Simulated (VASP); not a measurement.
A run of VASP 6.6.1 is set up as follows.

File INCAR:

```
ALGO = Normal
EDIFF = 1E-8
ENCUT = 600
GGA = PS
IBRION = 6
ISIF = 3
ISMEAR = 0
LASPH = T
LCHARG = F
LREAL = F
LWAVE = F
NELM = 100
NFREE = 2
NSW = 1
POTIM = 0.015
PREC = Accurate
SIGMA = 0.01
```

Contents of KPOINTS:

```
k-points
0
Gamma
  8 8 8
```

The input POSCAR:

```
NaCl
1.0
    0.0000000000      2.6451925339      2.6451925339
    2.6451925339      0.0000000000      2.6451925339
    2.6451925339      2.6451925339      0.0000000000
Na Cl
1 1
Direct
    0.0000000000      0.0000000000      0.0000000000
    0.5000000000      0.5000000000      0.5000000000
```

Potentials or basis: VASP PAW PBE potentials, release 64 (Na_pv, Cl).

Run with:

```bash
$ cat potpaw_PBE.64/Na_pv/POTCAR potpaw_PBE.64/Cl/POTCAR > POTCAR
$ mpirun -np 1 vasp_std > vasp.out
```

Question: What does it give for the elastic constants C11, C12, C44?

Answer: 124, 21, 12 GPa.

Question: Estimate the Voigt bulk modulus.

Answer: 55 GPa.

Question: Estimate the highest phonon frequency at Γ, LO-TO splitting left out.

Answer: 245 cm⁻¹.

Elastic tensor in Voigt notation (GPa, in the Cartesian axes of the cell as first typed):
```
124  21  21   0   0   0
 21 124  21   0   0   0
 21  21 124   0   0   0
  0   0   0  12   0   0
  0   0   0   0  12   0
  0   0   0   0   0  12
```

On the elastic constants: the cell is under a pressure of 6.8 GPa, the mean of the first three numbers on OUTCAR's first "in kB" line. With IBRION = 6, VASP's tables follow a convention in which the nine constants of the upper-left block (C11, C12, …, C33) lack the cell's pressure, while stability, moduli and sound speeds follow from the slopes of stress against strain, which include it. So 6.8 GPa was added to those nine, and the others, such as C44, are unchanged. That makes C11 124 GPa in place of 117, and the Voigt bulk modulus 55 GPa in place of 48.

Caveat: the cell is under stress, which shifts elastic constants; the PAW data sets were made with another functional, which shifts forces and pressure a little.

Run time: the PBEsol elastic-constant run behind this (2 atoms in its input) needed 13 min of wall time on one MPI rank of Intel Xeon 8259CL. The host was shared with other jobs, which can slow a run.
